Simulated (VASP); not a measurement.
# Cs (Fd-3m) in VASP: single point with PBEsol

Aim: the single point of Cs with PBEsol.

Program: VASP 6.6.1. These are calculated values, not measurements. Logs are shortened: lines on timing, memory, paths and dates and some standing lists are left out, and cuts for length are marked.

### 1 The cell of the first run

The structure is cubic, space group Fd-3m (No. 227). The conventional cell has a = 8.220 Å, b = 8.220 Å, c = 8.220 Å, α = 90.00°, β = 90.00°, γ = 90.00°. Cs (site symmetry -43m) has 4 Cs at 3.56 Å within 4.7 Å.

This isn't the form of Cs at room conditions, which is bcc.

### 2 Single point, PBEsol

The input, INCAR:

```
SYSTEM = Cs
PREC = Accurate
ENCUT = 520
EDIFF = 1E-6
ISMEAR = -1
SIGMA = 0.08
LREAL = .FALSE.
LASPH = .TRUE.
NELM = 100
ALGO = Normal
ISIF = 2
LWAVE = .FALSE.
LCHARG = .FALSE.
GGA = PS
NBANDS = 16
```

The input, KPOINTS:

```
Automatic mesh
0
G
  8 8 8
  0 0 0
```

The input, POSCAR:

```
Cs
1.0
    0.0000000000      4.1100567965      4.1100567965
    4.1100567965      0.0000000000      4.1100567965
    4.1100567965      4.1100567965      0.0000000000
Cs
2
Direct
   -0.1250000000     -0.1250000000     -0.1250000000
    0.1250000000      0.1250000000      0.1250000000
```

Potentials or basis: VASP PAW PBE potentials, release 64 (Cs_sv).

On the command line:

```sh
> cat potpaw_PBE.64/Cs_sv/POTCAR > POTCAR
> mpirun -np 1 vasp_std > vasp.out
```

OUTCAR:

```text
SYSTEM = Cs
   PREC = Accurate
   ENCUT = 520
   EDIFF = 1E-6
   ISMEAR = -1
   LREAL = .FALSE.
   LASPH = .TRUE.
   NELM = 100
   ISIF = 2
   GGA = PS

 ion  position               nearest neighbor table
   1  0.875  0.875  0.875-
   2  0.125  0.125  0.125-

  LATTYP: Found a face centered cubic cell.
 ALAT       =     8.2201135930

  Lattice vectors:

 A1 = (   0.0000000000,   4.1100567965,   4.1100567965)
 A2 = (   4.1100567965,   0.0000000000,   4.1100567965)
 A3 = (   4.1100567965,   4.1100567965,   0.0000000000)

Analysis of symmetry for initial positions (statically):
=====================================================================
 Subroutine PRICEL returns:
 Original cell was already a primitive cell.

 Routine SETGRP: Setting up the symmetry group for a
 face centered cubic supercell.

 Subroutine GETGRP returns: Found 48 space group operations
 (whereof 12 operations were pure point group operations)
 out of a pool of 48 trial point group operations.

The static configuration has the point symmetry D_3d.
 The point group associated with its full space group is O_h .

Analysis of symmetry for dynamics (positions and initial velocities):
=====================================================================
 Subroutine PRICEL returns:
 Original cell was already a primitive cell.

 Routine SETGRP: Setting up the symmetry group for a
 face centered cubic supercell.

 Subroutine GETGRP returns: Found 48 space group operations
 (whereof 12 operations were pure point group operations)
 out of a pool of 48 trial point group operations.

The dynamic configuration has the point symmetry D_3d.
 The point group associated with its full space group is O_h .

 Subroutine INISYM returns: Found 48 space group operations
 (whereof 12 operations are pure point group operations),
 and found     1 'primitive' translations

----------------------------------------------------------------------------------------

                                     Primitive cell

  volume of cell :     138.8588

  direct lattice vectors                    reciprocal lattice vectors
     0.000000000  4.110056797  4.110056797    -0.121652820  0.121652820  0.121652820
     4.110056797  0.000000000  4.110056797     0.121652820 -0.121652820  0.121652820
     4.110056797  4.110056797  0.000000000     0.121652820  0.121652820 -0.121652820

  length of vectors
     5.812498064  5.812498064  5.812498064     0.210708865  0.210708865  0.210708865

  position of ions in fractional coordinates (direct lattice)
     0.875000000  0.875000000  0.875000000
     0.125000000  0.125000000  0.125000000

  ion indices of the primitive-cell ions
   primitive index   ion index
                 1           1
                 2           2

----------------------------------------------------------------------------------------

 KPOINTS: Automatic mesh

Automatic generation of k-mesh.
 Grid dimensions read from file:
 generate k-points for:    8    8    8

 Generating k-lattice:

  Cartesian coordinates                     Fractional coordinates (reciprocal lattice)
    -0.015206603  0.015206603  0.015206603     0.125000000  0.000000000  0.000000000
     0.015206603 -0.015206603  0.015206603     0.000000000  0.125000000  0.000000000
     0.015206603  0.015206603 -0.015206603     0.000000000  0.000000000  0.125000000

  Length of vectors
     0.026338608  0.026338608  0.026338608

  Shift w.r.t. Gamma in fractional coordinates (k-lattice)
     0.000000000  0.000000000  0.000000000

 Subroutine IBZKPT returns following result:
 ===========================================

 Found     29 irreducible k-points:

 Following reciprocal coordinates:
            Coordinates               Weight
  0.000000  0.000000  0.000000      1.000000
  0.125000  0.000000  0.000000      8.000000
  0.250000  0.000000  0.000000      8.000000
  0.375000  0.000000  0.000000      8.000000
  0.500000  0.000000  0.000000      4.000000
  0.125000  0.125000  0.000000      6.000000
[... 16 lines left out ...]
  0.500000  0.250000  0.125000     48.000000
 -0.375000  0.250000  0.125000     24.000000
 [... further k-points ...]
   k-points           NKPTS =     29   k-points in BZ     NKDIM =     29   number of bands    NBANDS=     16
   number of dos      NEDOS =    301   number of ions     NIONS =      2
   total plane-waves  NPLWV = 110592
   dimension x,y,z NGX =    48 NGY =   48 NGZ =   48
   dimension x,y,z NGXF=    96 NGYF=   96 NGZF=   96
   ions per type =               2
   NGX,Y,Z   is equivalent  to a cutoff of  13.73, 13.73, 13.73 a.u.
   NGXF,Y,Z  is equivalent  to a cutoff of  27.46, 27.46, 27.46 a.u.
 SYSTEM =  Cs
   PREC   = accura    normal or accurate (medium, high low for compatibility)
   ISTART =      0    job   : 0-new  1-cont  2-samecut
   ICHARG =      2    charge: 1-file 2-atom 10-const
   ISPIN  =      1    spin polarized calculation?
   LNONCOLLINEAR =      F non collinear calculations
   LSORBIT =      F    spin-orbit coupling
   LASPH  =      T    aspherical Exc in radial PAW
   ENCUT  =  520.0 eV  38.22 Ry    6.18 a.u.  10.81 10.81 10.81*2*pi/ulx,y,z
   NELM   =    100;   NELMIN=  2; NELMDL= -5     # of ELM steps
   EDIFF  = 0.1E-05   stopping-criterion for ELM
   LREAL  =      F    real-space projection
   EDIFFG = 0.1E-04   stopping-criterion for IOM
   NSW    =      0    number of steps for IOM
   IBRION =     -1    ionic relax: 0-MD 1-quasi-New 2-CG
   NFREE  =      0    steps in history (QN), initial steepest desc. (CG)
   ISIF   =      2    stress and relaxation
   ISYM   =      2    0-nonsym 1-usesym 2-fastsym
   POTIM  = 0.5000    time-step for ionic-motion
   TEBEG  =    0.0;   TEEND  =   0.0 temperature during run
   PSTRESS=    0.0 pullay stress
   NELECT =      18.0000    total number of electrons
   NUPDOWN=      -1.0000    fix difference up-down
   EMIN   =  10.00;   EMAX   =-10.00  energy-range for DOS
   EFERMI =   0.00;   METHOD = LEGACY
   ISMEAR =    -1;   SIGMA  =   0.08  broadening in eV -4-tet -1-fermi 0-gaus
   EFERMI_NEDOS =   21; number of points for ismear=-14 and -15
   IALGO  =     38    algorithm
   IMIX   =      4    mixing-type and parameters
     AMIX     =   0.40;   BMIX     =  1.00
     AMIX_MAG =   1.60;   BMIX_MAG =  1.00
  volume/ion in A,a.u.               =      69.43       468.53
  Fermi-wavevector in a.u.,A,eV,Ry     =   0.828529  1.565693  9.339865  0.686461
  Thomas-Fermi vector in A             =   1.940921
   LORBIT       =      0    0 simple, 1 ext, 2 COOP (PROOUT), +10 PAW based schemes
   GGA     = PS    functional components
   LHFCALC =     F    Hartree Fock is set to
   AEXX    =    0.0000 exact exchange contribution
   IVDW    =     0    specifies the selected vdW correction
   LEPSILON=     F    determine dielectric tensor
   LRPA    =     F    only Hartree local field effects (RPA)
 non-spin polarized calculation
  energy-cutoff  :      520.00
  volume of cell :      138.86
 maximum number of plane-waves:      3759
 NGX is ok and might be reduce to    48

 number of electron      18.0000001 magnetization

 Free energy of the ion-electron system (eV)
  ---------------------------------------------------
  ext. energy  EPLUGINS =         0.00000000
  ---------------------------------------------------
  free energy    TOTEN  =        -0.72693725 eV

  energy without entropy =       -0.63730099  energy(sigma->0) =       -0.68211912

 E-fermi :   1.7089     XC(G=0):  -6.9383

 val. band max:        1.7070402393   @ k =   0.5000   0.3750   0.0000
 cond. band min:       1.7294172790   @ k =   0.5000   0.3750   0.1250
 fundamental gap:      0.0223770397
 Fermi energy:         1.7088766662

 k-point     1 :       0.0000    0.0000    0.0000
  band No.  band energies     occupation
      1     -22.7137      2.00000
      2     -22.1268      2.00000
      3      -9.7950      2.00000
      4      -9.7950      2.00000
      5      -9.7950      2.00000
      6      -8.7656      2.00000
[... 8 lines left out ...]
     15       5.0758      0.00000
     16       5.0758      0.00000

 k-point     2 :       0.1250    0.0000    0.0000
  band No.  band energies     occupation
      1     -22.6980      2.00000
      2     -22.1446      2.00000
      3      -9.8186      2.00000
      4      -9.8186      2.00000
      5      -9.8022      2.00000
      6      -8.7581      2.00000
[... 8 lines left out ...]
     15       4.5163      0.00000
     16       5.0000      0.00000

 k-point     3 :       0.2500    0.0000    0.0000
  band No.  band energies     occupation
      1     -22.6555      2.00000
      2     -22.1921      2.00000
      3      -9.8707      2.00000
      4      -9.8707      2.00000
      5      -9.8228      2.00000
      6      -8.7342      2.00000
[... 8 lines left out ...]
     15       4.2747      0.00000
     16       5.1316      0.00000

 k-point     4 :       0.3750    0.0000    0.0000
  band No.  band energies     occupation
      1     -22.6019      2.00000
      2     -22.2506      2.00000
      3      -9.9176      2.00000
      4      -9.9176      2.00000
      5      -9.8477      2.00000
      6      -8.7026      2.00000
[... 8 lines left out ...]
     15       4.0002      0.00000
     16       5.7961      0.00000
[... 324 lines left out ...]
 k-point    22 :       0.3750    0.2500    0.1250
  band No.  band energies     occupation
      1     -22.6170      2.00000
      2     -22.2343      2.00000
      3      -9.9948      2.00000
      4      -9.9332      2.00000
      5      -9.6720      2.00000
      6      -8.8951      2.00000
[... 8 lines left out ...]
     15       4.6808      0.00000
     16       4.8509      0.00000

 k-point    23 :       0.5000    0.2500    0.1250
  band No.  band energies     occupation
      1     -22.5628      2.00000
      2     -22.2924      2.00000
      3     -10.0610      2.00000
      4      -9.9740      2.00000
      5      -9.6201      2.00000
      6      -8.9341      2.00000
[... 8 lines left out ...]
     15       4.7540      0.00000
     16       5.1190      0.00000

 k-point    24 :      -0.3750    0.2500    0.1250
  band No.  band energies     occupation
      1     -22.5318      2.00000
      2     -22.3250      2.00000
      3     -10.0849      2.00000
      4      -9.9927      2.00000
      5      -9.5982      2.00000
      6      -8.9489      2.00000
[... 8 lines left out ...]
     15       4.7455      0.00000
     16       5.4168      0.00000

 [... further k-points ...]

------------------------ aborting loop because EDIFF is reached ----------------------------------------

  FORCE on cell =-STRESS in cart. coord.  units (eV):
  Direction    XX          YY          ZZ          XY          YZ          ZX
  --------------------------------------------------------------------------------------
  -------------------------------------------------------------------------------------
  Total        1.5837008      1.5837008      1.5837008      0.0000000      0.0000000     -0.0000000
  in kB       18.2730166     18.2730166     18.2730166      0.0000000      0.0000000     -0.0000000
  external PRESSURE =      18.2730166 kB  Pullay stress =       0.0000000 kB

 VOLUME and BASIS-vectors are now :
 -----------------------------------------------------------------------------
  energy-cutoff  :      520.00
  volume of cell :      138.86
      direct lattice vectors                 reciprocal lattice vectors
     0.000000000  4.110056797  4.110056797    -0.121652820  0.121652820  0.121652820
     4.110056797  0.000000000  4.110056797     0.121652820 -0.121652820  0.121652820
     4.110056797  4.110056797  0.000000000     0.121652820  0.121652820 -0.121652820

 POSITION                                       TOTAL-FORCE (eV/Angst)
 -----------------------------------------------------------------------------------
      7.19260      7.19260      7.19260         0.000000      0.000000      0.000000
      1.02751      1.02751      1.02751        -0.000000     -0.000000     -0.000000
 -----------------------------------------------------------------------------------
    total drift:                                0.000000      0.000000      0.000000

  FREE ENERGIE OF THE ION-ELECTRON SYSTEM (eV)
  ---------------------------------------------------
  free  energy   TOTEN  =        -0.7269372532 eV

  energy  without entropy=       -0.6373009943  energy(sigma->0) =       -0.68211912
```

It took 54 s on 1 thread of Intel Xeon Platinum 8259CL at 2.50GHz (Skylake/Cascade Lake), shared host; peak memory 0.31 GiB.

What came out:

```
Free energy            : -0.7269 eV
Pressure               : 1.8 GPa
Band gap on the k mesh : zero (bands 9 and 10 overlap by 0.20 eV)
```

Caveat: the PAW data sets were made with another functional, which shifts forces and pressure a little; spin-orbit coupling is left out, which moves the levels of the heavy elements.

The gap in the log of VASP goes by the Fermi energy; the results here count the filled bands.